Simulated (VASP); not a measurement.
# Ge in VASP: single point with PBE+D3(BJ)

Aim: the single point of Ge with PBE+D3(BJ).

Program: VASP 6.6.1. These are calculated values, not measurements. Logs are shortened: lines on timing, memory, paths and dates and some standing lists are left out, and cuts for length are marked.

## (1) The cell of the first run

The cell holds a slab with vacuum, 16 atoms: a = 8.060 Å, b = 5.699 Å, c = 22.045 Å, α = 90.00°, β = 90.00°, γ = 90.00°.

## (2) Single point, PBE+D3(BJ)

INCAR

```
SYSTEM = Ge
PREC     = Accurate       ! precision mode
ENCUT    = 520            ! plane-wave cutoff, eV
EDIFF    = 1E-6           ! SCF threshold, eV
ISMEAR   = 0              ! smearing method
SIGMA    = 0.1            ! smearing width, eV
LREAL    = Auto         
LASPH    = .TRUE.         ! aspherical terms in the spheres
NELM     = 100            ! most SCF steps
ALGO     = Normal         ! electronic algorithm
ISIF     = 2              ! what is computed and relaxed
LWAVE    = .FALSE.        ! write WAVECAR
LCHARG   = .TRUE.         ! write CHGCAR
LDIPOL   = .TRUE.       
IDIPOL   = 3            
DIPOL    = 0.5 0.5 0.502
GGA      = PE             ! functional
IVDW     = 12             ! dispersion correction
LELF     = .TRUE.         ! ELF
LVHAR    = .TRUE.       
LVACPOTAV= .TRUE.       
NBANDS   = 126            ! bands
```

KPOINTS

```
Automatic mesh
0
G
  3 4 1
  0 0 0
```

POSCAR

```
Ge
1.0
    8.0601468051      0.0000000000      0.0000000000
    0.0000000000      5.6993844632      0.0000000000
    0.0000000000      0.0000000000     22.0451101038
Ge
16
Direct
    0.2500000000      0.0000000000      0.3628922678
    0.7500000000      0.0000000000      0.3628922678
    0.5000000000      0.2500000000      0.3628922678
    0.0000000000      0.2500000000      0.3628922678
    0.5000000000      0.5000000000      0.4542974226
    0.0000000000      0.5000000000      0.4542974226
    0.7500000000      0.7500000000      0.4542974226
    0.2500000000      0.7500000000      0.4542974226
    0.7500000000     -0.0021244944      0.5489021221
    0.2500000000     -0.0021244944      0.5489021221
    0.0000000000      0.2521244944      0.5489021221
    0.5000000000      0.2521244944      0.5489021221
    0.0000000000      0.4985261284      0.6409445233
    0.5000000000      0.4985261284      0.6409445233
    0.2500000000      0.7514738716      0.6409445233
    0.7500000000      0.7514738716      0.6409445233
```

Potentials or basis: VASP PAW PBE potentials, release 64 (Ge_d).

The run is started by

```
cat potpaw_PBE.64/Ge_d/POTCAR > POTCAR
mpirun -np 1 vasp_std > vasp.out
```

OUTCAR:

```text
SYSTEM = Ge
   PREC = Accurate
   ENCUT = 520
   EDIFF = 1E-6
   ISMEAR = 0
   LREAL = Auto
   LASPH = .TRUE.
   NELM = 100
   ISIF = 2
   GGA = PE
   IVDW = 12
 IVDW          = 12

 ion  position               nearest neighbor table
   1  0.250  0.000  0.363-   3 2.47   4 2.47   8 2.47
   2  0.750  0.000  0.363-   3 2.47   4 2.47   7 2.47
   3  0.500  0.250  0.363-   1 2.47   2 2.47   5 2.47
   4  0.000  0.250  0.363-   1 2.47   2 2.47   6 2.47
   5  0.500  0.500  0.454-   7 2.47   8 2.47   3 2.47  12 2.52
   6  0.000  0.500  0.454-   7 2.47   8 2.47   4 2.47  11 2.52
   7  0.750  0.750  0.454-   5 2.47   6 2.47   2 2.47   9 2.52
   8  0.250  0.750  0.454-   5 2.47   6 2.47   1 2.47  10 2.52
   9  0.750  0.998  0.549-  16 2.47  12 2.48  11 2.48   7 2.52
  10  0.250  0.998  0.549-  15 2.47  12 2.48  11 2.48   8 2.52
  11  0.000  0.252  0.549-  13 2.47  10 2.48   9 2.48   6 2.52
  12  0.500  0.252  0.549-  14 2.47  10 2.48   9 2.48   5 2.52
  13  0.000  0.499  0.641-  11 2.47  15 2.48  16 2.48
  14  0.500  0.499  0.641-  12 2.47  15 2.48  16 2.48
  15  0.250  0.751  0.641-  10 2.47  13 2.48  14 2.48
  16  0.750  0.751  0.641-   9 2.47  13 2.48  14 2.48

  LATTYP: Found a simple orthorhombic cell.
 ALAT       =     5.6993844632
 B/A-ratio  =     1.4142135624
 C/A-ratio  =     3.8679808752

  Lattice vectors:

 A1 = (   0.0000000000,  -5.6993844632,   0.0000000000)
 A2 = (   8.0601468051,   0.0000000000,   0.0000000000)
 A3 = (   0.0000000000,   0.0000000000,  22.0451101038)

Analysis of symmetry for initial positions (statically):
=====================================================================
 Subroutine PRICEL returns following result:

  LATTYP: Found a simple orthorhombic cell.
 ALAT       =     4.0300734026
 B/A-ratio  =     1.4142135624
 C/A-ratio  =     5.4701510126

  Lattice vectors:

 A1 = (   4.0300734026,   0.0000000000,   0.0000000000)
 A2 = (   0.0000000000,   5.6993844632,   0.0000000000)
 A3 = (   0.0000000000,   0.0000000000,  22.0451101038)

   2 primitive cells build up your supercell.

 Routine SETGRP: Setting up the symmetry group for a
 simple orthorhombic supercell.

 Subroutine GETGRP returns: Found  4 space group operations
 (whereof  2 operations were pure point group operations)
 out of a pool of  8 trial point group operations.

The static configuration has the point symmetry C_1h.
 The point group associated with its full space group is C_2v.

Analysis of symmetry for dynamics (positions and initial velocities):
=====================================================================
 Subroutine PRICEL returns following result:

  LATTYP: Found a simple orthorhombic cell.
 ALAT       =     4.0300734026
 B/A-ratio  =     1.4142135624
 C/A-ratio  =     5.4701510126

  Lattice vectors:

 A1 = (   4.0300734026,   0.0000000000,   0.0000000000)
 A2 = (   0.0000000000,   5.6993844632,   0.0000000000)
 A3 = (   0.0000000000,   0.0000000000,  22.0451101038)

   2 primitive cells build up your supercell.

 Routine SETGRP: Setting up the symmetry group for a
 simple orthorhombic supercell.

 Subroutine GETGRP returns: Found  4 space group operations
 (whereof  2 operations were pure point group operations)
 out of a pool of  8 trial point group operations.

The dynamic configuration has the point symmetry C_1h.
 The point group associated with its full space group is C_2v.

 Subroutine INISYM returns: Found  4 space group operations
 (whereof  2 operations are pure point group operations),
 and found     2 'primitive' translations

----------------------------------------------------------------------------------------

                                     Primitive cell

  volume of cell :     506.3528

  direct lattice vectors                    reciprocal lattice vectors
     4.030073403  0.000000000  0.000000000     0.248134438  0.000000000  0.000000000
     0.000000000  5.699384463  0.000000000     0.000000000  0.175457544  0.000000000
     0.000000000  0.000000000 22.045110104     0.000000000  0.000000000  0.045361533

  length of vectors
     4.030073403  5.699384463 22.045110104     0.248134438  0.175457544  0.045361533

  position of ions in fractional coordinates (direct lattice)
     0.500000000  0.000000000  0.362892268
     0.000000000  0.250000000  0.362892268
     0.000000000  0.500000000  0.454297423
     0.500000000  0.750000000  0.454297423
     0.500000000  0.997875506  0.548902122
     0.000000000  0.252124494  0.548902122
     0.000000000  0.498526128  0.640944523
     0.500000000  0.751473872  0.640944523

  ion indices of the primitive-cell ions
   primitive index   ion index
                 1           1
                 2           3
                 3           5
                 4           8
                 5          10
                 6          11
                 7          13
                 8          15

----------------------------------------------------------------------------------------

 KPOINTS: Automatic mesh

Automatic generation of k-mesh.
 Grid dimensions read from file:
 generate k-points for:    3    4    1

 Generating k-lattice:

  Cartesian coordinates                     Fractional coordinates (reciprocal lattice)
     0.041355740  0.000000000  0.000000000     0.333333333  0.000000000  0.000000000
     0.000000000  0.043864386  0.000000000     0.000000000  0.250000000  0.000000000
     0.000000000  0.000000000  0.045361533     0.000000000  0.000000000  1.000000000

  Length of vectors
     0.041355740  0.043864386  0.045361533

  Shift w.r.t. Gamma in fractional coordinates (k-lattice)
     0.000000000  0.000000000  0.000000000

 Subroutine IBZKPT returns following result:
 ===========================================

 Found      6 irreducible k-points:

 Following reciprocal coordinates:
            Coordinates               Weight
  0.000000  0.000000  0.000000      1.000000
  0.333333  0.000000  0.000000      2.000000
  0.000000  0.250000  0.000000      2.000000
  0.333333  0.250000  0.000000      4.000000
  0.000000  0.500000  0.000000      1.000000
  0.333333  0.500000  0.000000      2.000000
   k-points           NKPTS =      6   k-points in BZ     NKDIM =      6   number of bands    NBANDS=    126
   number of dos      NEDOS =    301   number of ions     NIONS =     16
   total plane-waves  NPLWV = 423360
   dimension x,y,z NGX =    60 NGY =   42 NGZ =  168
   dimension x,y,z NGXF=   120 NGYF=   84 NGZF=  336
   ions per type =              16
   NGX,Y,Z   is equivalent  to a cutoff of  12.38, 12.25, 12.67 a.u.
   NGXF,Y,Z  is equivalent  to a cutoff of  24.75, 24.50, 25.34 a.u.
 SYSTEM =  Ge
   PREC   = accura    normal or accurate (medium, high low for compatibility)
   ISTART =      0    job   : 0-new  1-cont  2-samecut
   ICHARG =      2    charge: 1-file 2-atom 10-const
   ISPIN  =      1    spin polarized calculation?
   LNONCOLLINEAR =      F non collinear calculations
   LSORBIT =      F    spin-orbit coupling
   LASPH  =      T    aspherical Exc in radial PAW
   ENCUT  =  520.0 eV  38.22 Ry    6.18 a.u.  14.99 10.60 40.99*2*pi/ulx,y,z
   NELM   =    100;   NELMIN=  2; NELMDL= -5     # of ELM steps
   EDIFF  = 0.1E-05   stopping-criterion for ELM
   LREAL  =      T    real-space projection
   EDIFFG = 0.1E-04   stopping-criterion for IOM
   NSW    =      0    number of steps for IOM
   IBRION =     -1    ionic relax: 0-MD 1-quasi-New 2-CG
   NFREE  =      0    steps in history (QN), initial steepest desc. (CG)
   ISIF   =      2    stress and relaxation
   ISYM   =      2    0-nonsym 1-usesym 2-fastsym
   POTIM  = 0.5000    time-step for ionic-motion
   TEBEG  =    0.0;   TEEND  =   0.0 temperature during run
   PSTRESS=    0.0 pullay stress
   NELECT =     224.0000    total number of electrons
   NUPDOWN=      -1.0000    fix difference up-down
   EMIN   =  10.00;   EMAX   =-10.00  energy-range for DOS
   EFERMI =   0.00;   METHOD = LEGACY
   ISMEAR =     0;   SIGMA  =   0.10  broadening in eV -4-tet -1-fermi 0-gaus
   EFERMI_NEDOS =   21; number of points for ismear=-14 and -15
   IALGO  =     38    algorithm
   IMIX   =      4    mixing-type and parameters
     AMIX     =   0.40;   BMIX     =  1.00
     AMIX_MAG =   1.60;   BMIX_MAG =  1.00
  volume/ion in A,a.u.               =      63.29       427.13
  Fermi-wavevector in a.u.,A,eV,Ry     =   0.990064  1.870949 13.336785  0.980226
  Thomas-Fermi vector in A             =   2.121707
   LORBIT       =      0    0 simple, 1 ext, 2 COOP (PROOUT), +10 PAW based schemes
   GGA     = PE    functional components
   LHFCALC =     F    Hartree Fock is set to
   AEXX    =    0.0000 exact exchange contribution
   IVDW    =    12    specifies the selected vdW correction
   LEPSILON=     F    determine dielectric tensor
   LRPA    =     F    only Hartree local field effects (RPA)
 non-spin polarized calculation
 Gauss-broadening in eV      SIGMA  =   0.10
  energy-cutoff  :      520.00
  volume of cell :     1012.71
 maximum number of plane-waves:     27322
 NGX is ok and might be reduce to    60

 dipolmoment           0.000000      0.000000     -0.211954 electrons x Angstroem

 number of electron     223.9999692 magnetization

 dipolmoment           0.000000      0.000000      0.002244 electrons x Angstroem

 Free energy of the ion-electron system (eV)
  ---------------------------------------------------
  ext. energy  EPLUGINS =         0.00000000
  ---------------------------------------------------
  free energy    TOTEN  =       -65.59336488 eV

  energy without entropy =      -65.56003814  energy(sigma->0) =      -65.57670151

 E-fermi :  -1.2839     XC(G=0):  -4.3483

 val. band max:       -1.3124009440   @ k =   0.3333   0.5000   0.0000
 cond. band min:      -1.1887600352   @ k =   0.0000   0.0000   0.0000
 fundamental gap:      0.1236409089
 Fermi energy:        -1.2838715676

 k-point     1 :       0.0000    0.0000    0.0000
  band No.  band energies     occupation
      1     -25.9168      2.00000
      2     -25.9166      2.00000
      3     -25.9166      2.00000
      4     -25.9108      2.00000
      5     -25.8841      2.00000
      6     -25.8841      2.00000
[... 751 lines left out ...]
    123       2.3623      0.00000
    124       2.3735      0.00000
 [bands above 124 left out]

------------------------ aborting loop because EDIFF is reached ----------------------------------------

 Edisp (eV)   -3.62241

 E8    (eV) :    -1.6799

  FORCE on cell =-STRESS in cart. coord.  units (eV):
  Direction    XX          YY          ZZ          XY          YZ          ZX
  --------------------------------------------------------------------------------------
  -------------------------------------------------------------------------------------
  Total       0.34610    -2.31322    -0.11766     0.00000     0.00000     0.00000
  in kB       0.54755    -3.65968    -0.18614     0.00000     0.00000     0.00000
  external pressure =       -1.10 kB  Pullay stress =        0.00 kB

 VOLUME and BASIS-vectors are now :
 -----------------------------------------------------------------------------
  energy-cutoff  :      520.00
  volume of cell :     1012.71
      direct lattice vectors                 reciprocal lattice vectors
     8.060146805  0.000000000  0.000000000     0.124067219  0.000000000  0.000000000
     0.000000000  5.699384463  0.000000000     0.000000000  0.175457544  0.000000000
     0.000000000  0.000000000 22.045110104     0.000000000  0.000000000  0.045361533

 POSITION                                       TOTAL-FORCE (eV/Angst)
 -----------------------------------------------------------------------------------
      2.01504      0.00000      8.00000        -0.000000     -0.054155     -0.003057
      6.04511      0.00000      8.00000        -0.000000     -0.054155     -0.003057
      4.03007      1.42485      8.00000         0.000000      0.054155     -0.003057
      0.00000      1.42485      8.00000        -0.000000      0.054155     -0.003057
      4.03007      2.84969     10.01504         0.000000     -0.116858      0.000698
      0.00000      2.84969     10.01504         0.000000     -0.116858      0.000698
[... 8 lines left out ...]
      2.01504      4.28294     14.12969         0.000000      0.005720     -0.000590
      6.04511      4.28294     14.12969        -0.000000      0.005720     -0.000590
 -----------------------------------------------------------------------------------
    total drift:                                0.000000     -0.000000      0.000923

  FREE ENERGIE OF THE ION-ELECTRON SYSTEM (eV)
  ---------------------------------------------------
  free  energy   TOTEN  =       -69.2157742475 eV

  energy  without entropy=      -69.1824475083  energy(sigma->0) =      -69.19911088

 vacuum level on the upper side and lower side of the slab         3.296         3.287
```

Wall time 31 min (1 thread of Intel Xeon 6975P-C, shared host); peak memory 1.1 GiB.

Results:

```yaml
Free_energy: -69.2158 eV
Largest_force: 0.117 eV/Å
Band_gap_on_the_k_mesh: zero (bands 112 and 113 overlap by 0.34 eV)
Dispersion_energy_per_atom: -0.226 eV
```

Forces on the atoms (eV/Å):
```
Ge   0.000 -0.054 -0.003
Ge   0.000 -0.054 -0.003
Ge   0.000  0.054 -0.003
Ge   0.000  0.054 -0.003
Ge   0.000 -0.117  0.001
Ge   0.000 -0.117  0.001
Ge   0.000  0.117  0.001
Ge   0.000  0.117  0.001
Ge   0.000  0.000  0.003
Ge   0.000  0.000  0.003
Ge   0.000  0.000  0.003
Ge   0.000  0.000  0.003
Ge   0.000 -0.006 -0.001
Ge   0.000 -0.006 -0.001
Ge   0.000  0.006 -0.001
Ge   0.000  0.006 -0.001
```

The gap in the log of VASP goes by the Fermi energy; the results here count the filled bands.